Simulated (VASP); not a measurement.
# Au (Fm-3m) in VASP: further runs

Runs on Au. Level: PBE. Tasks: single point.

All numbers are computed with VASP 6.6.1; they aren't measurements. Logs are shortened: lines on timing, memory, paths and dates and some standing lists are left out, and cuts for length are marked.

## (1) The cell of the first run

Symmetry: Fm-3m, No. 225, cubic system. The conventional cell has a = 4.070 Å, b = 4.070 Å, c = 4.070 Å, α = 90.00°, β = 90.00°, γ = 90.00°. Within 3.8 Å of Au (site symmetry m-3m) lie 12 Au at 2.88 Å.

## (2) Single point, PBE

Input file INCAR:

```
SYSTEM = Au
PREC = Accurate ; ENCUT = 500
EDIFF = 1E-6 ; ISMEAR = 0
SIGMA = 0.1 ; LREAL = .False.
LASPH = .True. ; NELM = 120
ALGO = Normal ; ISIF = 2
LWAVE = .False. ; LCHARG = .False.
GGA = PE ; NBANDS = 12
GGA_COMPAT = .False.
```

Input file KPOINTS:

```
Automatic mesh
0
Gamma
  18 18 18
  0 0 0
```

Input file POSCAR:

```
Au
1.0
    0.0000000000      2.0350000000      2.0350000000
    2.0350000000      0.0000000000      2.0350000000
    2.0350000000      2.0350000000      0.0000000000
Au
1
Direct
    0.0000000000      0.0000000000      0.0000000000
```

Potentials or basis: VASP PAW PBE potentials, release 64 (Au).

Command:

```
$ cat potpaw_PBE.64/Au/POTCAR > POTCAR
$ mpirun -np 1 vasp_std > vasp.out
```

OUTCAR:

```text
SYSTEM = Au
   PREC = Accurate
   ENCUT = 500
   EDIFF = 1E-6
   ISMEAR = 0
   LREAL = .False.
   LASPH = .True.
   NELM = 120
   ISIF = 2
   GGA = PE

 ion  position               nearest neighbor table
   1  0.000  0.000  0.000-

  LATTYP: Found a face centered cubic cell.
 ALAT       =     4.0700000000

  Lattice vectors:

 A1 = (   0.0000000000,   2.0350000000,   2.0350000000)
 A2 = (   2.0350000000,   0.0000000000,   2.0350000000)
 A3 = (   2.0350000000,   2.0350000000,   0.0000000000)

Analysis of symmetry for initial positions (statically):
=====================================================================
 Subroutine PRICEL returns:
 Original cell was already a primitive cell.

 Routine SETGRP: Setting up the symmetry group for a
 face centered cubic supercell.

 Subroutine GETGRP returns: Found 48 space group operations
 (whereof 48 operations were pure point group operations)
 out of a pool of 48 trial point group operations.

The static configuration has the point symmetry O_h .

Analysis of symmetry for dynamics (positions and initial velocities):
=====================================================================
 Subroutine PRICEL returns:
 Original cell was already a primitive cell.

 Routine SETGRP: Setting up the symmetry group for a
 face centered cubic supercell.

 Subroutine GETGRP returns: Found 48 space group operations
 (whereof 48 operations were pure point group operations)
 out of a pool of 48 trial point group operations.

The dynamic configuration has the point symmetry O_h .

 Subroutine INISYM returns: Found 48 space group operations
 (whereof 48 operations are pure point group operations),
 and found     1 'primitive' translations

----------------------------------------------------------------------------------------

                                     Primitive cell

  volume of cell :      16.8548

  direct lattice vectors                    reciprocal lattice vectors
     0.000000000  2.035000000  2.035000000    -0.245700246  0.245700246  0.245700246
     2.035000000  0.000000000  2.035000000     0.245700246 -0.245700246  0.245700246
     2.035000000  2.035000000  0.000000000     0.245700246  0.245700246 -0.245700246

  length of vectors
     2.877924599  2.877924599  2.877924599     0.425565309  0.425565309  0.425565309

  position of ions in fractional coordinates (direct lattice)
     0.000000000  0.000000000  0.000000000

  ion indices of the primitive-cell ions
   primitive index   ion index
                 1           1

----------------------------------------------------------------------------------------

 KPOINTS: Automatic mesh

Automatic generation of k-mesh.
 Grid dimensions read from file:
 generate k-points for:   18   18   18

 Generating k-lattice:

  Cartesian coordinates                     Fractional coordinates (reciprocal lattice)
    -0.013650014  0.013650014  0.013650014     0.055555556  0.000000000  0.000000000
     0.013650014 -0.013650014  0.013650014     0.000000000  0.055555556  0.000000000
     0.013650014  0.013650014 -0.013650014     0.000000000  0.000000000  0.055555556

  Length of vectors
     0.023642517  0.023642517  0.023642517

  Shift w.r.t. Gamma in fractional coordinates (k-lattice)
     0.000000000  0.000000000  0.000000000

 Subroutine IBZKPT returns following result:
 ===========================================

 Found    195 irreducible k-points:

 Following reciprocal coordinates:
            Coordinates               Weight
  0.000000  0.000000  0.000000      1.000000
  0.055556  0.000000  0.000000      8.000000
  0.111111  0.000000  0.000000      8.000000
  0.166667  0.000000  0.000000      8.000000
  0.222222  0.000000  0.000000      8.000000
  0.277778  0.000000  0.000000      8.000000
[... 16 lines left out ...]
 -0.277778  0.055556  0.000000     24.000000
 -0.222222  0.055556  0.000000     24.000000
 [... further k-points ...]
   k-points           NKPTS =    195   k-points in BZ     NKDIM =    195   number of bands    NBANDS=     12
   number of dos      NEDOS =    301   number of ions     NIONS =      1
   total plane-waves  NPLWV =  13824
   dimension x,y,z NGX =    24 NGY =   24 NGZ =   24
   dimension x,y,z NGXF=    48 NGYF=   48 NGZF=   48
   ions per type =               1
   NGX,Y,Z   is equivalent  to a cutoff of  13.86, 13.86, 13.86 a.u.
   NGXF,Y,Z  is equivalent  to a cutoff of  27.73, 27.73, 27.73 a.u.
 SYSTEM =  Au
   PREC   = accura    normal or accurate (medium, high low for compatibility)
   ISTART =      0    job   : 0-new  1-cont  2-samecut
   ICHARG =      2    charge: 1-file 2-atom 10-const
   ISPIN  =      1    spin polarized calculation?
   LNONCOLLINEAR =      F non collinear calculations
   LSORBIT =      F    spin-orbit coupling
   LASPH  =      T    aspherical Exc in radial PAW
   ENCUT  =  500.0 eV  36.75 Ry    6.06 a.u.   5.25  5.25  5.25*2*pi/ulx,y,z
   NELM   =    120;   NELMIN=  2; NELMDL= -5     # of ELM steps
   EDIFF  = 0.1E-05   stopping-criterion for ELM
   LREAL  =      F    real-space projection
   EDIFFG = 0.1E-04   stopping-criterion for IOM
   NSW    =      0    number of steps for IOM
   IBRION =     -1    ionic relax: 0-MD 1-quasi-New 2-CG
   NFREE  =      0    steps in history (QN), initial steepest desc. (CG)
   ISIF   =      2    stress and relaxation
   ISYM   =      2    0-nonsym 1-usesym 2-fastsym
   POTIM  = 0.5000    time-step for ionic-motion
   TEBEG  =    0.0;   TEEND  =   0.0 temperature during run
   PSTRESS=    0.0 pullay stress
   NELECT =      11.0000    total number of electrons
   NUPDOWN=      -1.0000    fix difference up-down
   EMIN   =  10.00;   EMAX   =-10.00  energy-range for DOS
   EFERMI =   0.00;   METHOD = LEGACY
   ISMEAR =     0;   SIGMA  =   0.10  broadening in eV -4-tet -1-fermi 0-gaus
   EFERMI_NEDOS =   21; number of points for ismear=-14 and -15
   IALGO  =     38    algorithm
   IMIX   =      4    mixing-type and parameters
     AMIX     =   0.40;   BMIX     =  1.00
     AMIX_MAG =   1.60;   BMIX_MAG =  1.00
  volume/ion in A,a.u.               =      16.85       113.74
  Fermi-wavevector in a.u.,A,eV,Ry     =   1.420032  2.683470 27.436005  2.016489
  Thomas-Fermi vector in A             =   2.540990
   LORBIT       =      0    0 simple, 1 ext, 2 COOP (PROOUT), +10 PAW based schemes
   GGA     = PE    functional components
   LHFCALC =     F    Hartree Fock is set to
   AEXX    =    0.0000 exact exchange contribution
   IVDW    =     0    specifies the selected vdW correction
   LEPSILON=     F    determine dielectric tensor
   LRPA    =     F    only Hartree local field effects (RPA)
 non-spin polarized calculation
 Gauss-broadening in eV      SIGMA  =   0.10
  energy-cutoff  :      500.00
  volume of cell :       16.85
 maximum number of plane-waves:       444
 NGX is ok and might be reduce to    24

 number of electron      10.9999999 magnetization

 Free energy of the ion-electron system (eV)
  ---------------------------------------------------
  ext. energy  EPLUGINS =         0.00000000
  ---------------------------------------------------
  free energy    TOTEN  =        -3.18800326 eV

  energy without entropy =       -3.18661923  energy(sigma->0) =       -3.18731125

 E-fermi :   9.6456     XC(G=0): -12.7829

 val. band max:        9.6433554208   @ k =   0.5000   0.1667   0.0556
 cond. band min:       9.6500396593   @ k =   0.5000   0.2778   0.1111
 fundamental gap:      0.0066842384
 Fermi energy:         9.6456067303

 k-point     1 :       0.0000    0.0000    0.0000
  band No.  band energies     occupation
      1      -0.3134      2.00000
      2       4.9094      2.00000
      3       4.9094      2.00000
      4       4.9094      2.00000
      5       6.4541      2.00000
      6       6.4541      2.00000
      7      24.1661      0.00000
      8      28.2305      0.00000
      9      28.2305      0.00000
     10      28.2305      0.00000
     11      33.1693      0.00000
     12      37.9346      0.00000

 k-point     2 :       0.0556    0.0000    0.0000
  band No.  band energies     occupation
      1      -0.2043      2.00000
      2       4.8728      2.00000
      3       4.9475      2.00000
      4       4.9475      2.00000
      5       6.4364      2.00000
      6       6.4364      2.00000
      7      24.2984      0.00000
      8      27.5183      0.00000
      9      28.3634      0.00000
     10      28.3634      0.00000
     11      33.7933      0.00000
     12      36.5633      0.00000

 k-point     3 :       0.1111    0.0000    0.0000
  band No.  band energies     occupation
      1       0.1141      2.00000
      2       4.7803      2.00000
      3       5.0470      2.00000
      4       5.0470      2.00000
      5       6.4003      2.00000
      6       6.4003      2.00000
      7      24.6061      0.00000
      8      26.0408      0.00000
      9      28.7402      0.00000
     10      28.7402      0.00000
     11      33.6010      0.00000
     12      35.9200      0.00000
[... 286 lines left out ...]
 k-point    23 :      -0.2778    0.0556    0.0000
  band No.  band energies     occupation
      1       1.9933      2.00000
      2       4.9498      2.00000
      3       5.1701      2.00000
      4       5.1817      2.00000
      5       6.6445      2.00000
      6       7.1867      2.00000
      7      19.1310      0.00000
      8      24.8961      0.00000
      9      27.7178      0.00000
     10      30.3637      0.00000
     11      31.3274      0.00000
     12      32.8457      0.00000

 k-point    24 :      -0.2222    0.0556    0.0000
  band No.  band energies     occupation
      1       1.4985      2.00000
      2       4.6367      2.00000
      3       5.2189      2.00000
      4       5.2575      2.00000
      5       6.3562      2.00000
      6       6.8481      2.00000
      7      21.3232      0.00000
      8      25.2921      0.00000
      9      28.3215      0.00000
     10      30.5483      0.00000
     11      31.2146      0.00000
     12      32.6302      0.00000

 [... further k-points ...]

------------------------ aborting loop because EDIFF is reached ----------------------------------------

  FORCE on cell =-STRESS in cart. coord.  units (eV):
  Direction    XX          YY          ZZ          XY          YZ          ZX
  --------------------------------------------------------------------------------------
  -------------------------------------------------------------------------------------
  Total        1.1172388      1.1172388      1.1172388      0.0000000      0.0000000     -0.0000000
  in kB      106.2021603    106.2021603    106.2021603      0.0000000      0.0000000     -0.0000000
  external PRESSURE =     106.2021603 kB  Pullay stress =       0.0000000 kB

 VOLUME and BASIS-vectors are now :
 -----------------------------------------------------------------------------
  energy-cutoff  :      500.00
  volume of cell :       16.85
      direct lattice vectors                 reciprocal lattice vectors
     0.000000000  2.035000000  2.035000000    -0.245700246  0.245700246  0.245700246
     2.035000000  0.000000000  2.035000000     0.245700246 -0.245700246  0.245700246
     2.035000000  2.035000000  0.000000000     0.245700246  0.245700246 -0.245700246

 POSITION                                       TOTAL-FORCE (eV/Angst)
 -----------------------------------------------------------------------------------
      0.00000      0.00000      0.00000        -0.000000     -0.000000      0.000000
 -----------------------------------------------------------------------------------
    total drift:                               -0.000000      0.000000     -0.000000

  FREE ENERGIE OF THE ION-ELECTRON SYSTEM (eV)
  ---------------------------------------------------
  free  energy   TOTEN  =        -3.1880032583 eV

  energy  without entropy=       -3.1866192347  energy(sigma->0) =       -3.18731125
```

It used 20 s of CPU time on 1 thread of Intel Xeon 8481C, on a shared host.

Results:

| Property | Result |
| --- | --- |
| Free energy | -3.1880 eV |
| Pressure | 10.6 GPa |
| Band gap on the k mesh | zero (an odd number of electrons rules out a gap without spin polarisation) |

Caveat: the cell stands under pressure; spin-orbit coupling is left out, which moves the levels of the heavy elements.

## (3) Single point, PBE

Input file INCAR:

```
SYSTEM = Au
ALGO = Normal
EDIFF = 1E-6
ENCUT = 500
GGA = PE
GGA_COMPAT = .FALSE.
ISIF = 2
ISMEAR = 0
LASPH = .TRUE.
LCHARG = .FALSE.
LREAL = .FALSE.
LWAVE = .FALSE.
NBANDS = 12
NELM = 120
PREC = Accurate
SIGMA = 0.1
```

Input file KPOINTS:

```
k-points
0
G
  14 14 14
  0 0 0
```

POSCAR is that of step 2.

Potentials or basis: VASP PAW PBE potentials, release 64 (Au).

Command:

```
$ cat potpaw_PBE.64/Au/POTCAR > POTCAR
$ mpirun -np 1 vasp_std > vasp.out
```

OUTCAR:

```text
SYSTEM = Au
   EDIFF = 1E-6
   ENCUT = 500
   GGA = PE
   ISIF = 2
   ISMEAR = 0
   LASPH = .TRUE.
   LREAL = .FALSE.
   NELM = 120
   PREC = Accurate

 ion  position               nearest neighbor table
   1  0.000  0.000  0.000-

  LATTYP: Found a face centered cubic cell.
 ALAT       =     4.0700000000

  Lattice vectors:

 A1 = (   0.0000000000,   2.0350000000,   2.0350000000)
 A2 = (   2.0350000000,   0.0000000000,   2.0350000000)
[... 539 lines left out ...]
     11      30.9158      0.00000
     12      34.1527      0.00000

 [... further k-points ...]

------------------------ aborting loop because EDIFF is reached ----------------------------------------

  FORCE on cell =-STRESS in cart. coord.  units (eV):
  Direction    XX          YY          ZZ          XY          YZ          ZX
  --------------------------------------------------------------------------------------
  -------------------------------------------------------------------------------------
  Total        1.1035984      1.1035984      1.1035984      0.0000000     -0.0000000      0.0000000
  in kB      104.9055347    104.9055347    104.9055347      0.0000000     -0.0000000      0.0000000
  external PRESSURE =     104.9055347 kB  Pullay stress =       0.0000000 kB

 VOLUME and BASIS-vectors are now :
 -----------------------------------------------------------------------------
  energy-cutoff  :      500.00
  volume of cell :       16.85
      direct lattice vectors                 reciprocal lattice vectors
     0.000000000  2.035000000  2.035000000    -0.245700246  0.245700246  0.245700246
     2.035000000  0.000000000  2.035000000     0.245700246 -0.245700246  0.245700246
     2.035000000  2.035000000  0.000000000     0.245700246  0.245700246 -0.245700246

 POSITION                                       TOTAL-FORCE (eV/Angst)
 -----------------------------------------------------------------------------------
      0.00000      0.00000      0.00000         0.000000      0.000000      0.000000
 -----------------------------------------------------------------------------------
    total drift:                               -0.000000      0.000000     -0.000000

  FREE ENERGIE OF THE ION-ELECTRON SYSTEM (eV)
  ---------------------------------------------------
  free  energy   TOTEN  =        -3.1851810632 eV

  energy  without entropy=       -3.1840089645  energy(sigma->0) =       -3.18459501
```

OSZICAR:

```text
N       E                     dE             d eps       ncg     rms          rms(c)
DAV:   1     0.483609305659E+02    0.48361E+02   -0.55120E+03  2600   0.795E+02
DAV:   2    -0.275788248900E+01   -0.51119E+02   -0.48269E+02  2964   0.184E+02
DAV:   3    -0.344895890088E+01   -0.69108E+00   -0.69070E+00  2980   0.206E+01
DAV:   4    -0.345123304507E+01   -0.22741E-02   -0.22741E-02  2992   0.137E+00
DAV:   5    -0.345124985843E+01   -0.16813E-04   -0.16813E-04  3068   0.112E-01    0.975E+00
DAV:   6    -0.320779424338E+01    0.24346E+00   -0.62863E-01  2696   0.647E+00    0.613E+00
DAV:   7    -0.318744167463E+01    0.20353E-01   -0.71941E-02  2944   0.220E+00    0.277E+00
DAV:   8    -0.318518977711E+01    0.22519E-02   -0.20465E-03  2792   0.387E-01    0.265E-01
DAV:   9    -0.318517581511E+01    0.13962E-04   -0.94207E-06  3040   0.276E-02    0.161E-02
DAV:  10    -0.318518107946E+01   -0.52644E-05   -0.24245E-06  2972   0.147E-02    0.828E-04
DAV:  11    -0.318518106322E+01    0.16241E-07   -0.55987E-08  1600   0.184E-03
   1 F= -.31851811E+01 E0= -.31845950E+01  d E =-.117210E-02
```

stdout:

```text
POSCAR found type information on POSCAR Au
 POSCAR found :  1 types and       1 ions
 scaLAPACK will be used
 LDA part: xc-table for (Slater+PW92), standard interpolation
 POSCAR, INCAR and KPOINTS ok, starting setup
 FFT: planning ... GRIDC
 FFT: planning ... GRID_SOFT
 FFT: planning ... GRID
 WAVECAR not read
 entering main loop
```

Wall time 25 s (1 thread of Intel Xeon (Emerald Rapids), shared host); peak memory 0.15 GiB.

What came out:

* Free energy: -3.1852 eV
* Pressure: 10.5 GPa
* Band gap on the k mesh: zero (an odd number of electrons rules out a gap without spin polarisation)

Caveat: the cell stands under pressure; spin-orbit coupling is left out, which moves the levels of the heavy elements.

The gap in the log of VASP goes by the Fermi energy; the results here count the filled bands.